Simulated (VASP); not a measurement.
Runs of VASP 6.6.1 on In. The structure is that of space group P6_3/mmc (No. 194), or close to it. The cells are those of the table. This isn't the form of In at room conditions, which is tetragonal.

| level | cell | k mesh | cutoff (eV) | smearing | grid for exact exchange (PRECFOCK) | share of exact exchange | gap on the mesh (eV) | pressure (GPa) |
| --- | --- | --- | --- | --- | --- | --- | --- | --- |
| r2SCAN0 | a = 3.290, b = 3.290, c = 5.435 Å, angles 90.0, 90.0, 120.0°, 2 atoms | 5 × 5 × 3 | 440 | fermi-dirac 0.05 eV | Normal | 0.25 | none | 0.7 |
| r2SCAN | a = 3.335, b = 3.335, c = 5.509 Å, angles 90.0, 90.0, 120.0°, 2 atoms | 9 × 9 × 5 | 520 | fermi-dirac 0.05 eV | - | - | none | (a) |
| r2SCAN | a = 3.290, b = 3.290, c = 5.435 Å, angles 90.0, 90.0, 120.0°, 2 atoms | 9 × 9 × 5 | 520 | fermi-dirac 0.05 eV | - | - | none | (b) |
| r2SCAN0 | a = 3.267, b = 3.267, c = 5.397 Å, angles 90.0, 90.0, 120.0°, 2 atoms | 5 × 5 × 3 | 440 | fermi-dirac 0.05 eV | Normal | 0.25 | none | 1.8 |
| PBE | a = 3.335, b = 3.335, c = 5.509 Å, angles 90.0, 90.0, 120.0°, 2 atoms | 9 × 9 × 5 | 520 | gaussian 0.1 eV | - | - | none | 1.4 |

Alike in all rows: task single point; potentials or basis VASP PAW PBE potentials, release 64 (In_d); no spin polarisation.

**Question.** Fill in the values left out.

**Answer.** (a) -0.2; (b) 1.5.

Caveats: some runs use coarse meshes; spin-orbit coupling is left out, which moves the levels of the heavy elements; the PAW data sets were made with another functional, which shifts forces and pressure a little (at least some runs).

A k mesh can miss the band edges, and the runs leave out spin-orbit coupling on In.

A gap of «none» marks levels without a gap at the run's occupations.

Wall-clock times with 2 atoms in the input: PBE single point, 20 s on one MPI rank of Intel Xeon 6975P-C (Granite Rapids); r2SCAN single point (2 runs), 86 s to 3.1 min each on one MPI rank of AMD EPYC 7R13 (Zen 3); r2SCAN0 single point (2 runs), 16 min each on one MPI rank of virtual AMD Turin. Launch command: `mpirun -np 1 vasp_std > vasp.out`. The times give a sense of scale, and aren't a controlled comparison. The hosts were shared with other jobs.
